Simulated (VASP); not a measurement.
Set up this calculation in VASP 6.6.1, as the native input.

| Property | Result |
| --- | --- |
| Task | single point |
| Functional | r2SCAN |
| Potentials or basis | VASP PAW PBE potentials, release 64 (Ga_d, As) |
| Cutoff | 550 eV |
| k mesh | 7 × 7 × 7 |
| Occupations | fermi-dirac, width 0.1 eV |
| Spin | no spin polarisation |
| Dipole correction | no |
| Further INCAR settings | ALGO = Normal; EDIFF = 1e-06; NBANDS = 16 |

GaAs:

```
CELL_PARAMETERS angstrom
0.00000 2.87509 2.87509
2.87509 0.00000 2.87509
2.87509 2.87509 0.00000
ATOMIC_POSITIONS crystal
Ga 0.00000 0.00000 0.00000
As 0.25000 0.25000 0.25000
```

These files were run (other wordings do the same):

POSCAR

```
GaAs
1.0
    0.0000000000      2.8750910000      2.8750910000
    2.8750910000      0.0000000000      2.8750910000
    2.8750910000      2.8750910000      0.0000000000
Ga As
1 1
Direct
    0.0000000000      0.0000000000      0.0000000000
    0.2500000000      0.2500000000      0.2500000000
```

INCAR.step1

```
SYSTEM = GaAs
PREC = Accurate
ENCUT = 550
ISMEAR = -1
SIGMA = 0.1
LREAL = .FALSE.
LASPH = .TRUE.
NELM = 120
NBANDS = 16
GGA = PE
ALGO = Normal
EDIFF = 1E-5
LWAVE = .TRUE.
LCHARG = .FALSE.
GGA_COMPAT = .FALSE.
```

INCAR.step2

```
SYSTEM = GaAs
PREC = Accurate
ENCUT = 550
EDIFF = 1E-6
ISMEAR = -1
SIGMA = 0.1
LREAL = .FALSE.
LASPH = .TRUE.
NELM = 120
ALGO = Normal
ISIF = 2
LWAVE = .FALSE.
LCHARG = .FALSE.
METAGGA = R2SCAN
LMIXTAU = .TRUE.
NBANDS = 16
ISTART = 1
GGA_COMPAT = .FALSE.
```

KPOINTS

```
Automatic mesh
0
G
  7 7 7
  0 0 0
```

Potentials or basis: VASP PAW PBE potentials, release 64 (Ga_d, As).

The run is started by

```console
$ cat potpaw_PBE.64/Ga_d/POTCAR potpaw_PBE.64/As/POTCAR > POTCAR
$ cp INCAR.step1 INCAR
$ mpirun -np 1 vasp_std > vasp.out
$ cp INCAR.step2 INCAR
$ mpirun -np 1 vasp_std > vasp.out
```

It gave:

```json
{"Pressure": "-2.8 GPa", "Band gap on the k mesh": "0.59 eV"}
```

Caveat: semilocal functionals underestimate gaps, and a narrow one can read as zero; the PAW data sets were made with another functional, which shifts forces and pressure a little.

Run time: 50 s on 1 thread of Intel Xeon 8481C (shared host), peak memory 0.19 GiB.
